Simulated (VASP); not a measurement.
Input of a VASP 6.6.1 run:

POSCAR

```
MoS2
1.0
    3.1690000000      0.0000000000      0.0000000000
   -1.5845000000      2.7444345046      0.0000000000
    0.0000000000      0.0000000000     12.3240000000
Mo S
2 4
Direct
    0.6666666667      0.3333333333      0.7500000000
    0.3333333333      0.6666666667      0.2500000000
    0.6666666667      0.3333333333      0.3770000000
    0.3333333333      0.6666666667      0.8770000000
    0.6666666667      0.3333333333      0.1230000000
    0.3333333333      0.6666666667      0.6230000000
```

Contents of INCAR.step1:

```
PREC = Accurate
ENCUT = 520
EDIFF = 1E-5
ISMEAR = -1
SIGMA = 0.05
LREAL = False
LASPH = True
NELM = 100
ALGO = Normal
ISIF = 2
LWAVE = True
NBANDS = 35
GGA = PE
KPAR = 4
```

File INCAR.step2:

```
PREC = Accurate
ENCUT = 520
EDIFF = 1E-7
ISMEAR = -1
SIGMA = 0.05
LREAL = False
LASPH = True
NELM = 100
ALGO = Normal
ISIF = 2
LWAVE = False
LCHARG = True
GGA = PE
LHFCALC = True
HFSCREEN = 0.2079
PRECFOCK = Fast
LVHAR = True
NBANDS = 35
ISTART = 1
KPAR = 4
```

File KPOINTS:

```
regular mesh
0
Gamma
  6 6 2
```

Potentials or basis: VASP PAW PBE potentials, release 64 (Mo_sv, S).

Launch:

```console
$ cat potpaw_PBE.64/Mo_sv/POTCAR potpaw_PBE.64/S/POTCAR > POTCAR
$ cp INCAR.step1 INCAR
$ mpirun -np 4 vasp_std > vasp.out
$ cp INCAR.step2 INCAR
$ mpirun -np 4 vasp_std > vasp.out
```

Problem. What does it give for the largest force?

Solution. 0.621 eV/Å.

Problem. Predict the pressure.

Solution. -3.1 GPa.

Forces on the atoms (eV/Å):
```
Mo   0.000  0.000  0.000
Mo   0.000  0.000  0.000
S    0.000  0.000 -0.621
S    0.000  0.000 -0.621
S    0.000  0.000  0.621
S    0.000  0.000  0.621
```

Caveat: the cell stands under tension; the PAW data sets were made with another functional, which shifts forces and pressure a little; this functional lacks dispersion, which binds layers or chains, so the pressure and a relaxed spacing across them are unreliable.

Timing: the HSE06 single point behind this (6 atoms in its input) took 19 min (wall time) on 4 MPI ranks of AMD EPYC 9R45 (Zen 5). The host was shared with other jobs, which can slow a run.
